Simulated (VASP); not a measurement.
# ScAl3N4 (C2/m) in VASP: single point with PBE

Aim: the single point of ScAl3N4 with PBE.

Program: VASP 6.6.1. These are calculated values, not measurements. Logs are shortened: lines on timing, memory, paths and dates and some standing lists are left out, and cuts for length are marked.

### Step 1. The cell of the first run

The structure is monoclinic, space group C2/m (No. 12). The conventional cell has a = 9.832 Å, b = 2.977 Å, c = 5.150 Å, α = 90.00°, β = 100.06°, γ = 90.00°. Within 3.0 Å of Sc (site symmetry 2/m) lie 6 N at 2.17 Å and 10 Al at 2.96 to 2.99 Å and 2 Sc at 2.98 Å. Al (site symmetry 2/m) has 6 N at 2.09 to 2.10 Å within 2.8 Å. Al (site symmetry m) has 6 N at 2.00 to 2.13 Å within 2.7 Å. Within 2.7 Å of N (site symmetry m) lie 4 Al at 2.03 to 2.13 Å and 2 Sc at 2.17 Å. Within 2.7 Å of N (site symmetry m) lie 5 Al at 2.00 to 2.12 Å and 1 Sc at 2.17 Å.

The cell was generated, and may not be a known phase.

### Step 2. Single point, PBE

INCAR reads:

```
  PREC = Accurate
  ENCUT = 600
  EDIFF = 1E-6
  ISMEAR = 0
  SIGMA = 0.15
  LREAL = False
  LASPH = True
  NELM = 120
  ALGO = Normal
  ISIF = 2
  LWAVE = False
  LCHARG = False
  GGA = PE
  NBANDS = 30
  GGA_COMPAT = False
```

KPOINTS reads:

```
regular mesh
0
Gamma
  4 4 2
```

POSCAR reads:

```
ScAl3N4
1.0
    4.9158452303     -1.4884247377     -0.0077779627
    4.9158452303      1.4884247377     -0.0077779627
   -0.8914319977      0.0000000000      5.0724808929
Sc Al N
1 3 4
Direct
    0.0000000000      0.0000000000      0.0000000000
    0.5000000000      0.5000000000      0.5000000000
    0.7518586783      0.7518586783      0.2546959168
    0.2481413217      0.2481413217      0.7453040832
    0.3665468893      0.3665468893      0.1335029664
    0.6334531107      0.6334531107      0.8664970336
    0.1276022989      0.1276022989      0.3893374845
    0.8723977011      0.8723977011      0.6106625155
```

Potentials or basis: VASP PAW PBE potentials, release 64 (Sc_sv, Al, N).

Launch:

```bash
$ cat potpaw_PBE.64/Sc_sv/POTCAR potpaw_PBE.64/Al/POTCAR potpaw_PBE.64/N/POTCAR > POTCAR
$ mpirun -np 1 vasp_std > vasp.out
```

OUTCAR:

```text
PREC = Accurate
   ENCUT = 600
   EDIFF = 1E-6
   ISMEAR = 0
   LREAL = False
   LASPH = True
   NELM = 120
   ISIF = 2
   GGA = PE

 ion  position               nearest neighbor table
   1  0.000  0.000  0.000-   7 2.17   8 2.17   6 2.17   6 2.17   5 2.17   5 2.17   3 2.96   4 2.96
                             2 2.97   2 2.97   2 2.97   2 2.97   4 2.99   4 2.99   3 2.99   3 2.99
   2  0.500  0.500  0.500-   7 2.09   7 2.09   8 2.09   8 2.09   5 2.10   6 2.10   3 2.95   4 2.95
                             3 2.95   4 2.95   3 2.97   4 2.97   1 2.97   1 2.97   1 2.97   1 2.97
   3  0.752  0.752  0.255-   8 2.00   5 2.03   5 2.03   7 2.12   7 2.12   6 2.13   4 2.94   4 2.94
                             2 2.95   2 2.95   1 2.96   2 2.97   1 2.99   1 2.99   4 3.01   4 3.01
   4  0.248  0.248  0.745-   7 2.00   6 2.03   6 2.03   8 2.12   8 2.12   5 2.13   3 2.94   3 2.94
                             2 2.95   2 2.95   1 2.96   2 2.97   1 2.99   1 2.99   3 3.01   3 3.01
   5  0.367  0.367  0.134-   3 2.03   3 2.03   2 2.10   4 2.13   1 2.17   1 2.17
   6  0.633  0.633  0.866-   4 2.03   4 2.03   2 2.10   3 2.13   1 2.17   1 2.17
   7  0.128  0.128  0.389-   4 2.00   2 2.09   2 2.09   3 2.12   3 2.12   1 2.17
   8  0.872  0.872  0.611-   3 2.00   2 2.09   2 2.09   4 2.12   4 2.12   1 2.17

  LATTYP: Found a base centered monoclinic cell.
 ALAT       =     9.8317027671
 B/A-ratio  =     0.3027806623
 C/A-ratio  =     0.5238375297
 COS(beta)  =    -0.1746444928

  Lattice vectors:

 A1 = (   4.9158452303,  -1.4884247377,  -0.0077779627)
 A2 = (   4.9158452303,   1.4884247377,  -0.0077779627)
 A3 = (  -0.8914319977,   0.0000000000,   5.0724808929)

Analysis of symmetry for initial positions (statically):
=====================================================================
 Subroutine PRICEL returns:
 Original cell was already a primitive cell.

 Routine SETGRP: Setting up the symmetry group for a
 base centered monoclinic supercell.

 Subroutine GETGRP returns: Found  4 space group operations
 (whereof  4 operations were pure point group operations)
 out of a pool of  4 trial point group operations.

The static configuration has the point symmetry C_2h.

Analysis of symmetry for dynamics (positions and initial velocities):
=====================================================================
 Subroutine PRICEL returns:
 Original cell was already a primitive cell.

 Routine SETGRP: Setting up the symmetry group for a
 base centered monoclinic supercell.

 Subroutine GETGRP returns: Found  4 space group operations
 (whereof  4 operations were pure point group operations)
 out of a pool of  4 trial point group operations.

The dynamic configuration has the point symmetry C_2h.

 Subroutine INISYM returns: Found  4 space group operations
 (whereof  4 operations are pure point group operations),
 and found     1 'primitive' translations

----------------------------------------------------------------------------------------

                                     Primitive cell

  volume of cell :      74.2087

  direct lattice vectors                    reciprocal lattice vectors
     4.915845230 -1.488424738 -0.007777963     0.101740198 -0.335925618  0.017879706
     4.915845230  1.488424738 -0.007777963     0.101740198  0.335925618  0.017879706
    -0.891431998  0.000000000  5.072480893     0.000312010  0.000000000  0.197197024

  length of vectors
     5.136244058  5.136244058  5.150214890     0.351449531  0.351449531  0.197197271

  position of ions in fractional coordinates (direct lattice)
     0.000000000  0.000000000  0.000000000
     0.500000000  0.500000000  0.500000000
     0.751858678  0.751858678  0.254695917
     0.248141322  0.248141322  0.745304083
     0.366546889  0.366546889  0.133502966
     0.633453111  0.633453111  0.866497034
     0.127602299  0.127602299  0.389337484
     0.872397701  0.872397701  0.610662516

  ion indices of the primitive-cell ions
   primitive index   ion index
                 1           1
                 2           2
                 3           3
                 4           4
                 5           5
                 6           6
                 7           7
                 8           8

----------------------------------------------------------------------------------------

 KPOINTS: regular mesh

Automatic generation of k-mesh.
 Grid dimensions read from file:
 generate k-points for:    4    4    2

 Generating k-lattice:

  Cartesian coordinates                     Fractional coordinates (reciprocal lattice)
     0.025435050 -0.083981405  0.004469927     0.250000000 -0.000000000 -0.000000000
     0.025435050  0.083981405  0.004469927    -0.000000000  0.250000000 -0.000000000
     0.000156005  0.000000000  0.098598512    -0.000000000 -0.000000000  0.500000000

  Length of vectors
     0.087862383  0.087862383  0.098598635

  Shift w.r.t. Gamma in fractional coordinates (k-lattice)
     0.000000000  0.000000000  0.000000000

 Subroutine IBZKPT returns following result:
 ===========================================

 Found     14 irreducible k-points:

 Following reciprocal coordinates:
            Coordinates               Weight
  0.000000  0.000000  0.000000      1.000000
  0.250000 -0.000000  0.000000      4.000000
  0.500000 -0.000000  0.000000      2.000000
  0.250000  0.250000  0.000000      2.000000
  0.500000  0.250000  0.000000      4.000000
 -0.250000  0.250000  0.000000      2.000000
  0.500000  0.500000  0.000000      1.000000
  0.000000  0.000000  0.500000      1.000000
  0.250000  0.000000  0.500000      4.000000
  0.500000  0.000000  0.500000      2.000000
  0.250000  0.250000  0.500000      2.000000
  0.500000  0.250000  0.500000      4.000000
 -0.250000  0.250000  0.500000      2.000000
  0.500000  0.500000  0.500000      1.000000
   k-points           NKPTS =     14   k-points in BZ     NKDIM =     14   number of bands    NBANDS=     30
   number of dos      NEDOS =    301   number of ions     NIONS =      8
   total plane-waves  NPLWV =  74088
   dimension x,y,z NGX =    42 NGY =   42 NGZ =   42
   dimension x,y,z NGXF=    84 NGYF=   84 NGZF=   84
   ions per type =               1   3   4
   NGX,Y,Z   is equivalent  to a cutoff of  13.59, 13.59, 13.56 a.u.
   NGXF,Y,Z  is equivalent  to a cutoff of  27.19, 27.19, 27.11 a.u.
 SYSTEM =  unknown system
   PREC   = accura    normal or accurate (medium, high low for compatibility)
   ISTART =      0    job   : 0-new  1-cont  2-samecut
   ICHARG =      2    charge: 1-file 2-atom 10-const
   ISPIN  =      1    spin polarized calculation?
   LNONCOLLINEAR =      F non collinear calculations
   LSORBIT =      F    spin-orbit coupling
   LASPH  =      T    aspherical Exc in radial PAW
   ENCUT  =  600.0 eV  44.10 Ry    6.64 a.u.  10.26 10.26 10.29*2*pi/ulx,y,z
   NELM   =    120;   NELMIN=  2; NELMDL= -5     # of ELM steps
   EDIFF  = 0.1E-05   stopping-criterion for ELM
   LREAL  =      F    real-space projection
   EDIFFG = 0.1E-04   stopping-criterion for IOM
   NSW    =      0    number of steps for IOM
   IBRION =     -1    ionic relax: 0-MD 1-quasi-New 2-CG
   NFREE  =      0    steps in history (QN), initial steepest desc. (CG)
   ISIF   =      2    stress and relaxation
   ISYM   =      2    0-nonsym 1-usesym 2-fastsym
   POTIM  = 0.5000    time-step for ionic-motion
   TEBEG  =    0.0;   TEEND  =   0.0 temperature during run
   PSTRESS=    0.0 pullay stress
   NELECT =      40.0000    total number of electrons
   NUPDOWN=      -1.0000    fix difference up-down
   EMIN   =  10.00;   EMAX   =-10.00  energy-range for DOS
   EFERMI =   0.00;   METHOD = LEGACY
   ISMEAR =     0;   SIGMA  =   0.15  broadening in eV -4-tet -1-fermi 0-gaus
   EFERMI_NEDOS =   21; number of points for ismear=-14 and -15
   IALGO  =     38    algorithm
   IMIX   =      4    mixing-type and parameters
     AMIX     =   0.40;   BMIX     =  1.00
     AMIX_MAG =   1.60;   BMIX_MAG =  1.00
  volume/ion in A,a.u.               =       9.28        62.60
  Fermi-wavevector in a.u.,A,eV,Ry     =   1.332324  2.517728 24.151536  1.775088
  Thomas-Fermi vector in A             =   2.461268
   LORBIT       =      0    0 simple, 1 ext, 2 COOP (PROOUT), +10 PAW based schemes
   GGA     = PE    functional components
   LHFCALC =     F    Hartree Fock is set to
   AEXX    =    0.0000 exact exchange contribution
   IVDW    =     0    specifies the selected vdW correction
   LEPSILON=     F    determine dielectric tensor
   LRPA    =     F    only Hartree local field effects (RPA)
 non-spin polarized calculation
 Gauss-broadening in eV      SIGMA  =   0.15
  energy-cutoff  :      600.00
  volume of cell :       74.21
 maximum number of plane-waves:      2492
 NGX is ok and might be reduce to    42

 number of electron      39.9999997 magnetization

 Free energy of the ion-electron system (eV)
  ---------------------------------------------------
  ext. energy  EPLUGINS =         0.00000000
  ---------------------------------------------------
  free energy    TOTEN  =       -61.32144029 eV

  energy without entropy =      -61.32144029  energy(sigma->0) =      -61.32144029

 E-fermi :   9.0317     XC(G=0): -12.0665

 val. band max:        8.3762473098   @ k =   0.0000   0.0000   0.0000
 cond. band min:      10.0852127172   @ k =   0.5000   0.5000   0.0000
 fundamental gap:      1.7089654074
 Fermi energy:         9.0316964974

 k-point     1 :       0.0000    0.0000    0.0000
  band No.  band energies     occupation
      1     -39.6409      2.00000
      2     -18.4678      2.00000
      3     -18.4337      2.00000
      4     -18.0912      2.00000
      5      -8.0477      2.00000
      6      -5.3325      2.00000
[... 22 lines left out ...]
     29      16.7269      0.00000
     30      17.1690      0.00000

 k-point     2 :       0.2500   -0.0000    0.0000
  band No.  band energies     occupation
      1     -39.6067      2.00000
      2     -18.4149      2.00000
      3     -18.3996      2.00000
      4     -18.3923      2.00000
      5      -7.2241      2.00000
      6      -5.0725      2.00000
[... 22 lines left out ...]
     29      17.2833      0.00000
     30      18.0371      0.00000

 k-point     3 :       0.5000   -0.0000    0.0000
  band No.  band energies     occupation
      1     -39.5723      2.00000
      2     -18.7207      2.00000
      3     -18.3583      2.00000
      4     -18.3218      2.00000
      5      -5.6672      2.00000
      6      -5.1917      2.00000
[... 22 lines left out ...]
     29      17.2916      0.00000
     30      17.3821      0.00000

 k-point     4 :       0.2500    0.2500    0.0000
  band No.  band energies     occupation
      1     -39.6408      2.00000
      2     -18.4726      2.00000
      3     -18.4351      2.00000
      4     -18.0914      2.00000
      5      -7.7466      2.00000
      6      -5.7557      2.00000
[... 22 lines left out ...]
     29      15.8404      0.00000
     30      17.0248      0.00000

 k-point     5 :       0.5000    0.2500    0.0000
  band No.  band energies     occupation
      1     -39.6067      2.00000
      2     -18.4146      2.00000
      3     -18.4008      2.00000
      4     -18.3969      2.00000
      5      -6.7515      2.00000
      6      -5.7664      2.00000
[... 22 lines left out ...]
     29      17.0576      0.00000
     30      17.6864      0.00000
[... 196 lines left out ...]
     29      16.7974      0.00000
     30      17.2026      0.00000

 k-point    12 :       0.5000    0.2500    0.5000
  band No.  band energies     occupation
      1     -39.6066      2.00000
      2     -18.4140      2.00000
      3     -18.4064      2.00000
      4     -18.3968      2.00000
      5      -6.2823      2.00000
      6      -5.8614      2.00000
[... 22 lines left out ...]
     29      17.7413      0.00000
     30      18.0772      0.00000

 k-point    13 :      -0.2500    0.2500    0.5000
  band No.  band energies     occupation
      1     -39.5722      2.00000
      2     -18.7196      2.00000
      3     -18.3620      2.00000
      4     -18.3222      2.00000
      5      -5.4383      2.00000
      6      -5.1158      2.00000
[... 22 lines left out ...]
     29      16.4209      0.00000
     30      17.3505      0.00000

 k-point    14 :       0.5000    0.5000    0.5000
  band No.  band energies     occupation
      1     -39.6407      2.00000
      2     -18.4802      2.00000
      3     -18.4404      2.00000
      4     -18.0914      2.00000
      5      -6.7076      2.00000
      6      -6.3688      2.00000
[... 22 lines left out ...]
     29      16.5908      0.00000
     30      17.3999      0.00000

------------------------ aborting loop because EDIFF is reached ----------------------------------------

  FORCE on cell =-STRESS in cart. coord.  units (eV):
  Direction    XX          YY          ZZ          XY          YZ          ZX
  --------------------------------------------------------------------------------------
  -------------------------------------------------------------------------------------
  Total       -0.1897190     -0.1855396     -0.1337545      0.0000000      0.0000000      0.0423932
  in kB       -4.0960639     -4.0058302     -2.8877804      0.0000000      0.0000000      0.9152759
  external PRESSURE =      -3.6632248 kB  Pullay stress =       0.0000000 kB

 VOLUME and BASIS-vectors are now :
 -----------------------------------------------------------------------------
  energy-cutoff  :      600.00
  volume of cell :       74.21
      direct lattice vectors                 reciprocal lattice vectors
     4.915845230 -1.488424738 -0.007777963     0.101740198 -0.335925618  0.017879706
     4.915845230  1.488424738 -0.007777963     0.101740198  0.335925618  0.017879706
    -0.891431998  0.000000000  5.072480893     0.000312010  0.000000000  0.197197024

 POSITION                                       TOTAL-FORCE (eV/Angst)
 -----------------------------------------------------------------------------------
      0.00000      0.00000      0.00000        -0.000000      0.000000      0.000000
      4.47013      0.00000      2.52846        -0.000000     -0.000000      0.000000
      7.16500      0.00000      1.28024         0.009873      0.000000      0.005845
      1.77526      0.00000      3.77668        -0.009873      0.000000     -0.005845
      3.48477      0.00000      0.67149        -0.059411      0.000000      0.037517
      5.45549      0.00000      4.38544         0.059411      0.000000     -0.037517
      0.90748      0.00000      1.97292         0.019811      0.000000      0.040984
      8.03278      0.00000      3.08400        -0.019811      0.000000     -0.040984
 -----------------------------------------------------------------------------------
    total drift:                                0.000000      0.000000     -0.000000

  FREE ENERGIE OF THE ION-ELECTRON SYSTEM (eV)
  ---------------------------------------------------
  free  energy   TOTEN  =       -61.3214402937 eV

  energy  without entropy=      -61.3214402937  energy(sigma->0) =      -61.32144029
```

It took 61 s on 1 thread of Intel Xeon 8481C, shared host; peak memory 0.27 GiB.

What came out:

```
Free energy            : -61.3214 eV
Pressure               : -0.4 GPa
Largest force          : 0.070 eV/Å
Band gap on the k mesh : 1.71 eV (least direct gap 2.28 eV)
```

Forces in eV/Å, atoms in the order of the input:
```
Sc   0.000  0.000  0.000
Al   0.000  0.000  0.000
Al   0.010  0.000  0.006
Al  -0.010  0.000 -0.006
N   -0.059  0.000  0.038
N    0.059  0.000 -0.038
N    0.020  0.000  0.041
N   -0.020  0.000 -0.041
```

Stress tensor (GPa, compression positive):
```
-0.41  0.00  0.09
 0.00 -0.40  0.00
 0.09  0.00 -0.29
```

Levels at points of the mesh, in eV from the valence-band top:
| k point | band 16 | band 17 | band 18 | band 19 | band 20 | band 21 | band 22 | band 23 | band 24 | band 25 |
| --- | --- | --- | --- | --- | --- | --- | --- | --- | --- | --- |
| (0.00, 0.00, 0.00) | -1.54 | -1.52 | -0.08 | -0.06 | 0.00 | 2.61 | 4.33 | 4.47 | 4.58 | 5.10 |
| (0.50, 0.00, 0.00) | -2.88 | -2.81 | -1.98 | -1.88 | -0.94 | 3.54 | 3.83 | 5.49 | 5.94 | 6.20 |
| (0.50, 0.50, 0.00) | -1.84 | -0.97 | -0.85 | -0.67 | -0.57 | 1.71 | 3.83 | 4.64 | 5.25 | 5.64 |
| (0.00, 0.00, 0.50) | -1.65 | -1.36 | -1.32 | -0.79 | -0.55 | 2.70 | 4.49 | 4.76 | 5.56 | 6.06 |
| (0.50, 0.00, 0.50) | -2.37 | -1.83 | -1.55 | -1.37 | -1.14 | 2.11 | 3.10 | 4.58 | 5.72 | 5.90 |
| (0.50, 0.50, 0.50) | -2.08 | -1.44 | -1.40 | -1.24 | -0.78 | 2.17 | 4.27 | 4.63 | 5.82 | 5.98 |

Caveat: the k points lie up to 0.62 Å⁻¹ apart. A k mesh can miss the band edges.
